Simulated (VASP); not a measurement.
A run of VASP 6.6.1:

The input INCAR:

```
PREC = Accurate ; ENCUT = 520
EDIFF = 1E-6 ; ISMEAR = -1
SIGMA = 0.02 ; LREAL = False
LASPH = True ; NELM = 60
ALGO = Normal ; ISIF = 2
LWAVE = False ; LCHARG = False
GGA = PE ; NBANDS = 96
KPAR = 4
```

Contents of KPOINTS:

```
regular mesh
0
Gamma
  8 8 7
```

Contents of POSCAR:

```
Ge
1.0
    5.9300000000      0.0000000000      0.0000000000
    0.0000000000      5.9300000000      0.0000000000
    0.0000000000      0.0000000000      6.9800000000
Ge
12
Direct
    0.0898950499      0.0898950499      0.0000000000
    0.4101049501      0.5898950499      0.7500000000
    0.9101049501      0.9101049501      0.5000000000
    0.5898950499      0.4101049501      0.2500000000
    0.1723421976      0.3691194162      0.2595022720
    0.1308805838      0.6723421976      0.0095022720
    0.8276578024      0.6308805838      0.7595022720
    0.8691194162      0.3276578024      0.5095022720
    0.6723421976      0.1308805838     -0.0095022720
    0.6308805838      0.8276578024      0.2404977280
    0.3276578024      0.8691194162      0.4904977280
    0.3691194162      0.1723421976      0.7404977280
```

Potentials or basis: VASP PAW PBE potentials, release 64 (Ge_d).

Command:

```console
$ cat potpaw_PBE.64/Ge_d/POTCAR > POTCAR
$ mpirun -np 4 vasp_std > vasp.out
```

Hardware: 4 MPI ranks on Intel(R) Xeon(R) Platinum 8375C CPU @ 2.90GHz (Ice Lake) (shared host).

**Question.** How long does it take, and how much memory?

**Answer.** It took 9.2 min on 4 MPI ranks on Intel(R) Xeon(R) Platinum 8375C CPU @ 2.90GHz (Ice Lake), with other jobs on the host, peak memory 0.96 GiB a rank. Counts: scf iterations 13, k points 60.
